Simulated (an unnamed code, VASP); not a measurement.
## Br: VASP beside the unnamed code

```
Br
1.0
     3.32809   -1.95172    0.00000
     3.32809    1.95172    0.00000
     0.00000    0.00000    8.47323
Br
4
Cartesian
  3.3281 -1.3298 1.0246
  3.3281 -0.6219 5.2612
  3.3281 1.3298 7.4486
  3.3281 0.6219 3.2120
```

Alike in both runs: task single point; functional LDA; k mesh 10 × 10 × 4; occupations fermi-dirac, width 0.05 eV; no spin polarisation.

|  | VASP | unnamed code |
| --- | --- | --- |
| version | VASP 6.6.1 | unnamed code |
| potentials or method | VASP PAW LDA potentials, release 64 (Br) | plane waves (420 eV) with PAW, scalar-relativistic |
| plane-wave cutoff (eV) | 520 | 420 |
| valence electrons in the cell | 28 | 28 |

|  | VASP | unnamed code | unnamed code less VASP |
| --- | --- | --- | --- |
| pressure (GPa) | 0.0 | 0.0 | -0.08 |
| traceless stress, the component that is largest in VASP (GPa) | 0.07 | 0.07 | +0.001 |

The unnamed code warns that its potentials were made for another functional, while VASP's fit it. LDA's correlation is that of Perdew and Zunger in VASP and of Perdew and Wang (1992) in the unnamed code.

Run times:

|  | VASP | unnamed code |
| --- | --- | --- |
| wall time | not given | 3.4 s |
| run on | 1 core | 2 threads |
| processor | virtual AMD Turin | Arm Neoverse V2 |
| launch command | `mpirun -np 1 vasp_std > vasp.out` | `dft run input.yaml --threads 2 --pin off --max-ram 5120MiB --backend cpu --events-out ev --progress --plain --runs-dir out` |

Each time is that of a single run on a host shared with other jobs, which can slow it. A run may also have computed things that aren't shown. The unnamed code was a development build.
